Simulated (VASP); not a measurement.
A run of VASP 6.6.1 is set up as follows.

Contents of INCAR:

```
SYSTEM = Ta2B2O
PREC = Accurate
ENCUT = 600
EDIFF = 1E-6
ISMEAR = 0
SIGMA = 0.15
LREAL = .False.
LASPH = .True.
NELM = 120
ALGO = Normal
ISIF = 2
LWAVE = .False.
LCHARG = .False.
GGA = PE
NBANDS = 45
GGA_COMPAT = .False.
```

File KPOINTS:

```
regular mesh
0
Gamma
  2 2 4
  0 0 0
```

Contents of POSCAR:

```
Ta2B2O
1.0
    6.1324498020      0.0000000000      0.0000000000
    0.0000000000      6.1324498020      0.0000000000
    0.0000000000      0.0000000000      2.9615335744
Ta B O
4 4 2
Direct
    0.2009946630      0.7009946630      0.5000000000
    0.2990053370      0.2009946630      0.5000000000
    0.7990053370      0.2990053370      0.5000000000
    0.7009946630      0.7990053370      0.5000000000
    0.4067844110      0.9067844110      0.0000000000
    0.0932155890      0.4067844110      0.0000000000
    0.5932155890      0.0932155890      0.0000000000
    0.9067844110      0.5932155890      0.0000000000
    0.0000000000      0.0000000000      0.0000000000
    0.5000000000      0.5000000000      0.0000000000
```

Potentials or basis: VASP PAW PBE potentials, release 64 (Ta_pv, B, O).

Run with:

```bash
$ cat potpaw_PBE.64/Ta_pv/POTCAR potpaw_PBE.64/B/POTCAR potpaw_PBE.64/O/POTCAR > POTCAR
$ mpirun -np 1 vasp_std > vasp.out
```

Task: Predict the largest force.

Result: 0.031 eV/Å.

Task: Predict the band gap on the k mesh.

Result: Zero (bands 34 and 35 overlap by 0.49 eV).

Task: What does it give for the pressure?

Result: 0.4 GPa.

Forces in eV/Å, atoms in the order of the input:
```
Ta   0.022  0.022  0.000
Ta  -0.022  0.022  0.000
Ta  -0.022 -0.022  0.000
Ta   0.022 -0.022  0.000
B    0.018  0.018  0.000
B   -0.018  0.018  0.000
B   -0.018 -0.018  0.000
B    0.018 -0.018  0.000
O    0.000  0.000  0.000
O    0.000  0.000  0.000
```

Caveat: the k points lie up to 0.53 Å⁻¹ apart; spin-orbit coupling is left out, which moves the levels of the heavy elements.

Run time: the PBE single point behind this (10 atoms in its input) took 63 s of wall time on one MPI rank of Intel Xeon 8481C. The host was shared with other jobs, which can slow a run.
